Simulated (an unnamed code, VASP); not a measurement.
## One calculation of SnTe, two programs

INCAR

```
SYSTEM = SnTe
PREC = Accurate ; ENCUT = 600
EDIFF = 1E-6 ; ISMEAR = 0
SIGMA = 0.1 ; LREAL = .False.
LASPH = .True. ; NELM = 100
ALGO = Normal ; ISIF = 3
LWAVE = .False. ; LCHARG = .False.
GGA = PE ; IBRION = 2
NSW = 90 ; EDIFFG = -0.04
```

Contents of KPOINTS:

```
Automatic mesh
0
Gamma
  6 6 4
  0 0 0
```

Contents of POSCAR:

```
SnTe
1.0
    4.5677925000      0.0000000000      0.0000000000
   -2.2838962500      3.9558243500      0.0000000000
    0.0000000000      0.0000000000      7.4571866800
Sn Te
2 2
Direct
    0.3333333300      0.6666666700      0.0000000000
    0.6666666700      0.3333333300      0.5000000000
    0.3333333300      0.6666666700      0.3849999900
    0.6666666700      0.3333333300      0.8849999900
```

Input for the unnamed code:

```yaml
crystal:
  lattice:
    - [4.5677925, 0.0, 0.0]
    - [-2.28389625, 3.95582435, 0.0]
    - [0.0, 0.0, 7.45718668]
  atoms:
    - { symbol: Sn, position: [0.33333333, 0.66666667, 0.0] }
    - { symbol: Sn, position: [0.66666667, 0.33333333, 0.5] }
    - { symbol: Te, position: [0.33333333, 0.66666667, 0.38499999] }
    - { symbol: Te, position: [0.66666667, 0.33333333, 0.88499999] }
basis:
  ecutwfc: 420
kpoints:
  mp_grid: { grid: [6, 6, 4] }
hamiltonian:
  xc: pbe
scf:
  occupations: { method: gaussian, width: 0.1 }
  lower_state_search: "off"
output:
  forces: true
  stress: true
  eigenvalues: true
relax:
  adjacent_minimum: "off"
  f_tol: 0.04
  max_steps: 70
  cell: { stress_tol: 0.4 }
```

Change from the starting cell: species swapped into the CdSe type (P6_3mc, No. 186).

Alike in both runs: task relaxation of cell and atoms; functional PBE; k mesh 6 × 6 × 4; occupations gaussian, width 0.1 eV; no spin polarisation.

|  | VASP | unnamed code |
| --- | --- | --- |
| version | VASP 6.6.1 | unnamed code |
| potentials or method | VASP PAW PBE potentials, release 64 (Sn_d, Te), cutoff 600 eV | scalar-relativistic, plane waves, PAW |
| valence electrons in the cell | 40 | 60 |

|  | VASP | unnamed code | unnamed code less VASP |
| --- | --- | --- | --- |
| gap on the k mesh at the Fermi level, each at its own relaxed structure (eV) | 0.68 | 0.61 | -0.068 |
| relaxed volume (Å³/atom) | 41.71 | 41.37 | -0.336 |
| relaxed cell length with the largest relative difference (Å) | 6.535 | 6.503 | -0.0318 |

VASP's potentials hold 40 valence electrons a cell and the unnamed code's 60, so a difference there can come from the potentials and not from the codes.

Neither program's run includes spin-orbit coupling. Noted on VASP's run: the volume moved by over 15 %.

Run times:

- unnamed code: 70 s of wall time on 1 thread of an Intel Xeon 6975P-C (Granite Rapids), started by `dft run input.yaml --threads 1 --pin off --max-ram 2560MiB --backend cpu --events-out ev --progress --plain --runs-dir out`.

Each run was timed once on a host shared with other jobs, which can slow it. The unnamed code's time covers its whole relaxation, of 14 steps. The unnamed code was a development build. These times show the scale of the cost.
